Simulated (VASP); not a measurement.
Runs of VASP 6.6.1 on Ti2O. The structure is that of space group P-3m1 (No. 164), or close to it. The cells are those of the table. 

```tsv
cell	gap on the mesh (eV)	pressure (GPa)	largest force (eV/Å)
a = 2.969, b = 2.969, c = 4.498 Å, angles 90.0, 90.0, 120.0°, 3 atoms	none	25.8	0.53
a = 3.206, b = 3.206, c = 4.889 Å, angles 90.0, 90.0, 120.0°, 3 atoms	none	-18.7	0.44
a = 3.088, b = 3.088, c = 4.889 Å, angles 90.0, 90.0, 120.0°, 3 atoms	none	-8.8	0.21
a = 3.206, b = 3.206, c = 5.280 Å, angles 90.0, 90.0, 120.0°, 3 atoms	none	(b)	0.12
a = 2.969, b = 2.969, c = 5.084 Å, angles 90.0, 90.0, 120.0°, 3 atoms	none	-3.0	0.17
a = 2.731, b = 2.731, c = 4.498 Å, angles 90.0, 90.0, 120.0°, 3 atoms	none	(a)	0.88
a = 2.850, b = 2.850, c = 4.889 Å, angles 90.0, 90.0, 120.0°, 3 atoms	none	24.7	0.48
```

Alike in all rows: task single point; level r2SCAN+U; potentials or basis VASP PAW PBE potentials, release 64 (Ti_sv, O); no spin polarisation; Ti d U = 4.0 eV; k mesh 18 × 18 × 10; cutoff (eV) 660; smearing gaussian 0.15 eV.

Task: Fill in the values left out.

Result: (a) 90.8; (b) -25.5.

Caveats: the PAW data sets were made with another functional, which shifts forces and pressure a little; U without spin polarisation on a metal has little footing; the stress differs along the axes, from 17 to 44 GPa (at least some runs); the stress differs along the axes, from -24 to -8 GPa (at least some runs); the stress differs along the axes, from -12 to -3 GPa (at least some runs); the cell stands under tension (at least some runs); the stress differs along the axes, from -9 to 0 GPa (at least some runs).

A gap of «none» marks levels without a gap at the run's occupations.

Cost: 7 timed runs behind this (r2SCAN+U single point; inputs of 3 atoms) took 16 to 70 min of wall time each (median 33 min), on one MPI rank of various AMD EPYC and Intel Xeon processors. Launch command: `mpirun -np 1 vasp_std > vasp.out`. The hosts were shared, so the times are rough.
